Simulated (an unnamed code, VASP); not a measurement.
One calculation of F, two programs

```
CELL_PARAMETERS angstrom
0.00000 1.66070 1.66070
1.66070 0.00000 1.66070
1.66070 1.66070 0.00000
ATOMIC_POSITIONS crystal
F 0.00000 0.00000 0.00000
```

Alike in both runs: functional PBEsol; k mesh 28 × 28 × 28; occupations gaussian, width 0.1 eV; no spin polarisation.

The unnamed code relaxed the structure, and its values are those at the end. VASP's run is a single point on that final structure, the one shown.

|  | VASP | unnamed code |
| --- | --- | --- |
| version | VASP 6.6.1 | unnamed code |
| potentials or method | VASP PAW PBE potentials, release 64 (F) | scalar-relativistic, plane waves, PAW |
| plane-wave cutoff (eV) | 520 | 420 |
| valence electrons in the cell | 7 | 7 |

VASP gave:

* gap on the k mesh at the Fermi level (eV): none
* pressure (GPa): -0.9

Task: What did the unnamed code give for the same quantities?

Result: gap on the k mesh at the Fermi level (eV): none; pressure (GPa): 0.0.

VASP's potentials were made for PBE, not for PBEsol. A gap of «none» marks a metal or a gap that the smearing closes.
